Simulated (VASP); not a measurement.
Set up this calculation in VASP 6.6.1, as the native input.

```
Task                   : single point
Functional             : LDA
Potentials or basis    : VASP PAW LDA potentials, release 64 (La, F, Te)
Cutoff                 : 600 eV
k mesh                 : 3 × 5 × 2, shifted
Occupations            : fermi-dirac, width 0.0724 eV
Spin                   : no spin polarisation
Dipole correction      : no
Further INCAR settings : ALGO = Normal; EDIFF = 1e-06; NBANDS = 60
```

The structure of LaTeF lies in POSCAR:

```
LaTeF
1.0
    7.3167315398      0.0023403749     -0.0001260796
   -0.0001008527      4.1036157740     -0.0005607539
   -0.0004088158      0.0052320045      9.5736336442
La F Te
4 4 4
Direct
    0.2967507076      0.2518827065      0.4079614508
    0.2037950433      0.7517213851      0.9079622413
    0.7967450095      0.2519044306      0.0927411041
    0.7037838102      0.7517477820      0.5927354639
    0.1148743096      0.2517157950      0.0238652708
    0.3856580075      0.7517731769      0.5238569470
    0.6148883164      0.2518603316      0.4768373566
    0.8856633348      0.7519196360      0.9768330388
    0.0287109759      0.2517389479      0.6783669035
    0.4718273878      0.7519214672      0.1783804568
    0.5287079023      0.2517016710      0.8223224229
    0.9718311951      0.7518966701      0.3223363434
```

One way to write it, as run:

INCAR

```
ALGO = Normal
EDIFF = 1E-6
ENCUT = 600
GGA_COMPAT = F
ISIF = 2
ISMEAR = -1
LASPH = T
LCHARG = T
LELF = T
LMAXMIX = 6
LREAL = F
LVHAR = T
LWAVE = F
NBANDS = 60
NELM = 200
PREC = Accurate
SIGMA = 0.0724
```

KPOINTS

```
Automatic mesh
0
Gamma
  3 5 2
  0 0.5 0
```

Potentials or basis: VASP PAW LDA potentials, release 64 (La, F, Te).

Run with:

```console
$ cat potpaw_LDA.64/La/POTCAR potpaw_LDA.64/F/POTCAR potpaw_LDA.64/Te/POTCAR > POTCAR
$ mpirun -np 1 vasp_std > vasp.out
```

It gave:

```json
{
  "Pressure": "0.0 GPa",
  "Largest force": "0.006 eV/Å",
  "Band gap on the k mesh": "1.81 eV"
}
```

Caveat: spin-orbit coupling is left out, which moves the levels of the heavy elements; a shifted mesh leaves out Γ, where band edges can lie.

Wall time 9.2 min on 1 thread of Intel Xeon 8481C, with other jobs on the host, peak memory 0.52 GiB.
